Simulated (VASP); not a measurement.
The system is LaYMg4.

```xyz
6
Lattice="0.0000 4.3473 4.3473 4.3473 0.0000 4.3473 4.3473 4.3473 0.0000" Properties=species:S:1:pos:R:3 pbc="T T T"
La    2.1737    2.1737    2.1737
Mg    3.2595    5.4352    3.2595
Mg    3.2595    3.2595    5.4352
Mg    5.4352    5.4352    5.4352
Mg    5.4352    3.2595    3.2595
Y     0.0000    0.0000    0.0000
```

| Property | Result |
| --- | --- |
| Program | VASP 6.6.1 |
| Task | relaxation of cell and atoms |
| Functional | PBEsol |
| Potentials or basis | VASP PAW PBE potentials, release 64 (La, Mg, Y_sv) |
| Cutoff | 600 eV |
| k mesh | 6 × 6 × 6 |
| Occupations | gaussian, width 0.05 eV |
| Spin | no spin polarisation |

At the start: pressure -1.5 GPa; volume 27.39 Å³/atom.

**Question.** Where does the relaxation end?

**Answer.** Over 5 steps the energy falls by 6.1 meV/atom and the volume is 26.23 Å³/atom (-4.2 %); space group F-43m (No. 216, to 0.1 Å) before and after.

Step by step:
```csv
step,energy change (eV),largest force (eV/Å),pressure (GPa),volume (Å³)
1,0.0000,0.0331,-1.54,164.32
2,-0.0353,0.0111,-0.18,158.12
3,-0.0363,0.0092,-0.02,157.46
4,-0.0363,0.0088,0.02,157.32
5,-0.0363,0.0044,0.01,157.39
```

Final structure:
```yaml
crystal:
  lattice:
    - [0.00000, 4.28534, 4.28534]
    - [4.28534, 0.00000, 4.28534]
    - [4.28534, 4.28534, 0.00000]
  atoms:
    - { symbol: La, position: [0.25000, 0.25000, 0.25000] }
    - { symbol: Mg, position: [0.62527, 0.12420, 0.62527] }
    - { symbol: Mg, position: [0.62527, 0.62527, 0.12420] }
    - { symbol: Mg, position: [0.62527, 0.62527, 0.62527] }
    - { symbol: Mg, position: [0.12420, 0.62527, 0.62527] }
    - { symbol: Y, position: [0.00000, 0.00000, 0.00000] }
```

Caveat: the PAW data sets were made with another functional, which shifts forces and pressure a little.

The PBEsol cell relaxation behind this (6 atoms in its input) needed 9 min of wall time on one MPI rank of Intel Xeon 6975P-C (Granite Rapids). The command was `mpirun -np 1 vasp_std > vasp.out`. The host was shared with other jobs.
